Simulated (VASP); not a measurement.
WS2:

```
W S
1.0
     3.18778    0.00000    0.00000
    -1.59389    2.76069    0.00000
     0.00000    0.00000   14.57388
W S
2 4
Direct
  0.33333 0.66667 0.25000
  0.66667 0.33333 0.75000
  0.33333 0.66667 0.64435
  0.66667 0.33333 0.14435
  0.33333 0.66667 0.85565
  0.66667 0.33333 0.35565
```

This cell differs from its parent crystal: strain along c alone, the other axes held: -2.0 %.

* Program: VASP 6.6.1
* Task: relaxation of the atoms
* Functional: PBE
* Potentials or basis: VASP PAW PBE potentials, release 64 (W_sv, S)
* Cutoff: 520 eV
* k mesh: 12 × 12 × 2
* Occupations: gaussian, width 0.02 eV
* Spin: no spin polarisation

At the start: pressure 2.8 GPa; volume 21.38 Å³/atom.

Task: How do energy, volume and symmetry change on relaxing?

Result: Over 3 steps the energy falls by 6.6 meV/atom at a fixed cell; space group P6_3/mmc (No. 194, to 0.1 Å) before and after.

The path:
```tsv
step	energy change (eV)	largest force (eV/Å)	pressure (GPa)
1	0.0000	0.6396	2.81
2	-0.0397	0.0130	0.03
3	-0.0397	0.0004	-0.03
```

Final structure:
```cif
data_structure
_symmetry_space_group_name_H-M 'P 1'
_symmetry_Int_Tables_number 1
_cell_length_a 3.1878
_cell_length_b 3.1878
_cell_length_c 14.5739
_cell_angle_alpha 90.000
_cell_angle_beta 90.000
_cell_angle_gamma 120.000
_cell_volume 128.26
loop_
_atom_site_label
_atom_site_type_symbol
_atom_site_fract_x
_atom_site_fract_y
_atom_site_fract_z
_atom_site_occupancy
W1 W 0.33333 0.66667 0.25000 1
W2 W 0.66667 0.33333 0.75000 1
S1 S 0.33333 0.66667 0.64219 1
S2 S 0.66667 0.33333 0.14219 1
S3 S 0.33333 0.66667 0.85781 1
S4 S 0.66667 0.33333 0.35781 1
```

Caveat: the cell differs from its parent crystal (strain along c alone, the other axes held: -2.0 %); this functional lacks dispersion, which binds layers or chains, so the pressure and a relaxed spacing across them are unreliable.

Cost: the PBE relaxation behind this (6 atoms in its input) took 62 s of wall time on 4 MPI ranks of Intel Xeon Platinum 8259CL (Skylake/Cascade Lake). The command was `mpirun -np 4 vasp_std > vasp.out`. The host was shared, so the time is rough.
